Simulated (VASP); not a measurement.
KBr:

```
K Br
1.0
     0.00000    3.72164    3.72164
     3.72164    0.00000    3.72164
     3.72164    3.72164    0.00000
K Br
1 1
Cartesian
  0.0000 0.0000 0.0000
  1.8608 1.8608 1.8608
```

- Program: VASP 6.6.1
- Task: relaxation of cell and atoms
- Functional: PBEsol
- Potentials or basis: VASP PAW PBE potentials, release 64 (K_sv, Br)
- Cutoff: 600 eV
- k mesh: 6 × 6 × 6
- Occupations: fermi-dirac, width 0.02 eV
- Spin: no spin polarisation

At the start: pressure -0.4 GPa; volume 51.55 Å³/atom.

Where does the relaxation end?

Over 3 steps the energy falls by 3.6 meV/atom and the volume is 49.06 Å³/atom (-4.8 %); space group F-43m (No. 216, to 0.1 Å) before and after.

The path:
| step | energy change (eV) | largest force (eV/Å) | pressure (GPa) | volume (Å³) |
| --- | --- | --- | --- | --- |
| 1 | 0.0000 | 0.0000 | -0.44 | 103.09 |
| 2 | -0.0046 | 0.0000 | -0.27 | 101.01 |
| 3 | -0.0071 | 0.0000 | 0.00 | 98.12 |

Final structure:
```
CELL_PARAMETERS angstrom
0.00000 3.66084 3.66084
3.66084 0.00000 3.66084
3.66084 3.66084 0.00000
ATOMIC_POSITIONS crystal
K 0.00000 0.00000 0.00000
Br 0.25000 0.25000 0.25000
```

Caveat: the structure was generated, so it needn't be the stable form of KBr; the PAW data sets were made with another functional, which shifts forces and pressure a little.

Time and hardware: the PBEsol cell relaxation behind this (2 atoms in its input) needed 90 s of wall time on one MPI rank of Intel Xeon 6975P-C (Granite Rapids). The command was `mpirun -np 1 vasp_std > vasp.out`. The host was shared with other jobs, which can slow a run.
